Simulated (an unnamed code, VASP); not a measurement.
## Two plane-wave programs on K

```
K
1.0
     4.63463    0.00000    0.00000
    -2.31732    4.01371    0.00000
     0.00000    0.00000    7.56865
K
2
Cartesian
  0.0000 2.6758 1.8922
  2.3173 1.3379 5.6765
```

Alike in both runs: task single point; functional r2SCAN; k mesh 9 × 9 × 5; occupations fermi-dirac, width 0.1 eV; no spin polarisation.

```csv
,VASP,unnamed code
version,VASP 6.6.1,unnamed code
potentials or method,"VASP PAW PBE potentials, release 64 (K_sv)","plane waves (500 eV) with PAW, scalar-relativistic"
plane-wave cutoff (eV),520,500
valence electrons in the cell,18,18
```

```csv
,VASP,unnamed code,unnamed code less VASP
pressure (GPa),0.3,0.4,+0.02
"traceless stress, the component that is largest in VASP (GPa)",0.06,0.06,0.000
```

VASP's potentials were made for PBE, not for r2SCAN. The functional is the same, so the differences come from potentials, cutoffs and numerics.

Time and hardware:

|  | VASP | unnamed code |
| --- | --- | --- |
| wall time | not given | 13 s |
| run on | 1 core | 1 thread |
| processor | virtual AMD Turin | Intel Xeon Platinum 8259CL (Skylake/Cascade Lake) |
| launch command | `mpirun -np 1 vasp_std > vasp.out` | `dft run input.yaml --threads 1 --pin off --max-ram 3584MiB --backend cpu --events-out ev --progress --plain --runs-dir out` |

Each run was timed once on a shared host, so it is rough. A time includes anything else that the run computed. The unnamed code was a development build. These times show the scale of the cost.
